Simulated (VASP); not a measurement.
# MnO2 (R-3m) in VASP: single point with PBE+U

Aim: the single point of MnO2 with PBE+U.

All numbers are computed with VASP 6.6.1; they aren't measurements. Logs are shortened: lines on timing, memory, paths and dates and some standing lists are left out, and cuts for length are marked.

## 1. The cell of the first run

The structure is trigonal, space group R-3m (No. 166). Conventional cell: a = 2.857 Å, b = 2.857 Å, c = 13.752 Å, α = 90.00°, β = 90.00°, γ = 120.00°. Mn (site symmetry -3m) has 6 O at 1.90 Å within 2.5 Å. Within 2.6 Å of O (site symmetry 3m) lie 3 Mn at 1.90 Å and 3 O at 2.51 Å.

## 2. Single point, PBE+U, collinear spin, antiferromagnetic start

INCAR reads:

```
SYSTEM = MnO2
PREC = Accurate
ENCUT = 520
EDIFF = 1E-7
ISMEAR = 0
SIGMA = 0.02
LREAL = .False.
LASPH = .True.
NELM = 150
ALGO = Normal
ISIF = 2
LWAVE = .False.
LCHARG = .False.
ISPIN = 2
MAGMOM = 4 -4 0 0 0 0
LORBIT = 11
LMAXMIX = 4
LDAU = .True.
LDAUTYPE = 2
LDAUL = 2 -1
LDAUU = 3.9 0
LDAUJ = 0 0
LDAUPRINT = 1
GGA = PE
NBANDS = 38
```

KPOINTS reads:

```
Automatic mesh
0
Gamma
  12 12 6
  0 0 0
```

POSCAR reads:

```
MnO2
1.0
    1.4284348394     -0.8247072391      9.1678630536
   -1.4284348394     -0.8247072391      9.1678630536
    0.0000000000     -3.2988289562      9.1678630536
Mn O
2 4
Direct
    0.0000000000      0.0000000000      0.0000000000
    0.0000000000      0.0000000000      0.5000000000
    0.2643644900      0.2643644900      0.8678177550
    0.7356355100      0.7356355100      0.6321822450
    0.2643644900      0.2643644900      0.3678177550
    0.7356355100      0.7356355100      0.1321822450
```

Potentials or basis: VASP PAW PBE potentials, release 64 (Mn_pv, O).

Command:

```console
> cat potpaw_PBE.64/Mn_pv/POTCAR potpaw_PBE.64/O/POTCAR > POTCAR
> mpirun -np 1 vasp_std > vasp.out
```

OUTCAR:

```text
SYSTEM = MnO2
   PREC = Accurate
   ENCUT = 520
   EDIFF = 1E-7
   ISMEAR = 0
   LREAL = .False.
   LASPH = .True.
   NELM = 150
   ISIF = 2
   ISPIN = 2
   LORBIT = 11
   GGA = PE

 ion  position               nearest neighbor table
   1  0.000  0.000  0.000-   4 1.90   5 1.90   4 1.90   4 1.90   5 1.90   5 1.90
   2  0.000  0.000  0.500-   6 1.90   3 1.90   6 1.90   6 1.90   3 1.90   3 1.90
   3  0.264  0.264  0.868-   2 1.90   2 1.90   2 1.90
   4  0.736  0.736  0.632-   1 1.90   1 1.90   1 1.90
   5  0.264  0.264  0.368-   1 1.90   1 1.90   1 1.90
   6  0.736  0.736  0.132-   2 1.90   2 1.90   2 1.90

  LATTYP: Found a trigonal (rhomboedric) cell.
 ALAT       =     9.3150566874
 COS(alpha) =     0.9529694715

  Lattice vectors:

 A1 = (   0.0000000000,   1.6494144780,   9.1678630536)
 A2 = (  -1.4284348394,  -0.8247072391,   9.1678630536)
 A3 = (   1.4284348394,  -0.8247072391,   9.1678630536)

Analysis of symmetry for initial positions (statically):
=====================================================================
 Subroutine PRICEL returns following result:

  LATTYP: Found a trigonal (rhomboedric) cell.
 ALAT       =     4.8716523237
 COS(alpha) =     0.8280515398
[... 12 lines left out ...]
 Subroutine GETGRP returns: Found 12 space group operations
 (whereof 12 operations were pure point group operations)
 out of a pool of 12 trial point group operations.

The static configuration has the point symmetry D_3d.

Analysis of symmetry for dynamics (positions and initial velocities):
=====================================================================
 Subroutine PRICEL returns following result:

  LATTYP: Found a trigonal (rhomboedric) cell.
 ALAT       =     4.8716523237
 COS(alpha) =     0.8280515398
[... 12 lines left out ...]
 Subroutine GETGRP returns: Found 12 space group operations
 (whereof 12 operations were pure point group operations)
 out of a pool of 12 trial point group operations.

The dynamic configuration has the point symmetry D_3d.

Analysis of structural, dynamic, and magnetic symmetry:
=====================================================================
 Subroutine PRICEL returns following result:

  LATTYP: Found a trigonal (rhomboedric) cell.
 ALAT       =     4.8716523237
[... 225 lines left out ...]
  o =  0.5476  v =  0.0000  0.0000  0.0000  0.0000  0.0000 -0.6439  0.0000  0.0000 -0.7651  0.0000      0.0000  0.0000  0.0000  0.0000  0.0000  0.0000  0.0000  0.0000  0.0000  0.0000
  o =  0.9640  v =  0.0000  0.0000  0.0000  0.0000  0.0000 -0.0000 -0.0000  1.0000  0.0000  0.0000      0.0000  0.0000  0.0000  0.0000  0.0000  0.0000  0.0000  0.0000  0.0000  0.0000
  o =  0.9651  v =  0.0000  0.0000  0.0000  0.0000  0.0000  0.0000  0.6439  0.0000 -0.0000 -0.7651      0.0000  0.0000  0.0000  0.0000  0.0000  0.0000  0.0000  0.0000  0.0000  0.0000
  o =  0.9651  v =  0.0000  0.0000  0.0000  0.0000  0.0000  0.7651 -0.0000 -0.0000 -0.6439  0.0000      0.0000  0.0000  0.0000  0.0000  0.0000  0.0000  0.0000  0.0000  0.0000  0.0000

 number of electron      49.9999991 magnetization      -0.0000000

 Free energy of the ion-electron system (eV)
  ---------------------------------------------------
  ext. energy  EPLUGINS =         0.00000000
  ---------------------------------------------------
  free energy    TOTEN  =       -42.34615058 eV

  energy without entropy =      -42.34615058  energy(sigma->0) =      -42.34615058

 E-fermi :   2.6563     XC(G=0): -10.8221

 val. band max:        2.5552678038   @ k =   0.0000   0.0000   0.1667
 cond. band min:       4.8122084826   @ k =   0.4167   0.4167   0.1667
 fundamental gap:      2.2569406788
 Fermi energy:         2.6563342450

 spin component 1

 k-point     1 :       0.0000    0.0000    0.0000
  band No.  band energies     occupation
      1     -47.3984      1.00000
      2     -47.3947      1.00000
      3     -47.3947      1.00000
      4     -44.0120      1.00000
      5     -44.0120      1.00000
      6     -43.8380      1.00000
[... 1913 lines left out ...]
     36      17.0839      0.00000
     37      17.7929      0.00000

 [... further k-points ...]

 [bands above 37 left out]

------------------------ aborting loop because EDIFF is reached ----------------------------------------

  FORCE on cell =-STRESS in cart. coord.  units (eV):
  Direction    XX          YY          ZZ          XY          YZ          ZX
  --------------------------------------------------------------------------------------
  -------------------------------------------------------------------------------------
  Total        5.1639420      5.1639420      3.0393620      0.0000000     -0.0000000      0.0000000
  in kB      127.6768998    127.6768997     75.1473032      0.0000000     -0.0000000      0.0000000
  external PRESSURE =     110.1670342 kB  Pullay stress =       0.0000000 kB

 VOLUME and BASIS-vectors are now :
 -----------------------------------------------------------------------------
  energy-cutoff  :      520.00
  volume of cell :       64.80
      direct lattice vectors                 reciprocal lattice vectors
     1.428434839 -0.824707239  9.167863054     0.350033468  0.202091917  0.072717782
    -1.428434839 -0.824707239  9.167863054    -0.350033468  0.202091917  0.072717782
     0.000000000 -3.298828956  9.167863054     0.000000000 -0.404183833 -0.036358891

 POSITION                                       TOTAL-FORCE (eV/Angst)
 -----------------------------------------------------------------------------------
      0.00000      0.00000      0.00000        -0.000000      0.000000     -0.000000
      0.00000     -1.64941      4.58393        -0.000000      0.000000     -0.000000
      0.00000     -3.29883     12.80335         0.000000      0.000000     -0.564257
      0.00000     -3.29883     19.28417         0.000000     -0.000000      0.564257
      0.00000     -1.64941      8.21942         0.000000      0.000000     -0.564257
      0.00000     -1.64941     14.70024         0.000000     -0.000000      0.564257
 -----------------------------------------------------------------------------------
    total drift:                               -0.000000     -0.000000      0.000000

  FREE ENERGIE OF THE ION-ELECTRON SYSTEM (eV)
  ---------------------------------------------------
  free  energy   TOTEN  =       -42.3461505769 eV

  energy  without entropy=      -42.3461505769  energy(sigma->0) =      -42.34615058

 total charge

# of ion       s       p       d       tot
------------------------------------------
    1        0.363   6.481   4.875  11.719
    2        0.363   6.481   4.875  11.719
    3        1.583   3.433   0.000   5.016
    4        1.583   3.433   0.000   5.016
    5        1.583   3.433   0.000   5.016
    6        1.583   3.433   0.000   5.016
--------------------------------------------------
tot          7.059  26.694   9.750  43.503

 magnetization (x)

# of ion       s       p       d       tot
------------------------------------------
    1        0.031   0.042   3.068   3.141
    2       -0.031  -0.042  -3.068  -3.141
    3       -0.002   0.084   0.000   0.082
    4        0.002  -0.084   0.000  -0.082
    5        0.002  -0.084   0.000  -0.082
    6       -0.002   0.084   0.000   0.082
--------------------------------------------------
tot          0.000   0.000   0.000   0.000
```

stdout:

```text
POSCAR found type information on POSCAR MnO
 POSCAR found :  2 types and       6 ions
 scaLAPACK will be used
 LDA part: xc-table for (Slater+PW92), standard interpolation
 POSCAR, INCAR and KPOINTS ok, starting setup
 FFT: planning ... GRIDC
 FFT: planning ... GRID_SOFT
 FFT: planning ... GRID
 WAVECAR not read
 entering main loop
```

It took 1.8 h on 1 thread of Intel Xeon Platinum 8488C (Sapphire Rapids), shared host; peak memory 1.1 GiB.

Results:

```
Free energy                                           : -42.3462 eV
Pressure                                              : 11.0 GPa
Largest force                                         : 0.564 eV/Å
Band gap on the k mesh                                : 2.26 eV
Net moment                                            : 0.00 μB per cell
Site moments                                          : Mn +3.14, -3.14; O +0.08, -0.08 (each value once) μB
Valence electrons inside the program's atomic spheres : Mn 11.72; O 5.02
```

Forces in eV/Å, atoms in the order of the input:
```
Mn   0.000  0.000  0.000
Mn   0.000  0.000  0.000
O    0.000  0.000 -0.564
O    0.000  0.000  0.564
O    0.000  0.000 -0.564
O    0.000  0.000  0.564
```

Levels at points of the mesh, in eV from the valence-band top:
Spin up:
| k point | band 23 | band 24 | band 25 | band 26 | band 27 | band 28 |
| --- | --- | --- | --- | --- | --- | --- |
| (0.00, 0.00, 0.00) | -0.49 | -0.46 | -0.21 | 2.98 | 2.98 | 3.46 |
| (0.50, 0.00, 0.00) | -1.36 | -1.32 | -1.03 | 2.65 | 3.08 | 3.29 |
| (0.00, 0.00, 0.50) | -1.42 | -1.15 | -1.14 | 2.66 | 3.07 | 3.29 |
| (0.50, 0.50, 0.50) | -0.49 | -0.49 | -0.24 | 2.98 | 2.98 | 3.46 |
Spin down:
| k point | band 23 | band 24 | band 25 | band 26 | band 27 | band 28 |
| --- | --- | --- | --- | --- | --- | --- |
| (0.00, 0.00, 0.00) | -0.49 | -0.46 | -0.21 | 2.98 | 2.98 | 3.46 |
| (0.50, 0.00, 0.00) | -1.36 | -1.32 | -1.03 | 2.65 | 3.08 | 3.29 |
| (0.00, 0.00, 0.50) | -1.42 | -1.15 | -1.14 | 2.66 | 3.07 | 3.29 |
| (0.50, 0.50, 0.50) | -0.49 | -0.49 | -0.24 | 2.98 | 2.98 | 3.46 |

Eigenvalues of the final occupation matrices:
```csv
site,spin,trace,eigenvalues
site 1 d,1,3.99,0.55 0.55 0.96 0.97 0.97
site 1 d,2,0.92,0.08 0.09 0.09 0.33 0.33
site 2 d,1,0.92,0.08 0.09 0.09 0.33 0.33
site 2 d,2,3.99,0.55 0.55 0.96 0.97 0.97
```

Caveat: the stress differs along the axes, from 8 to 13 GPa. A k mesh can miss the band edges.
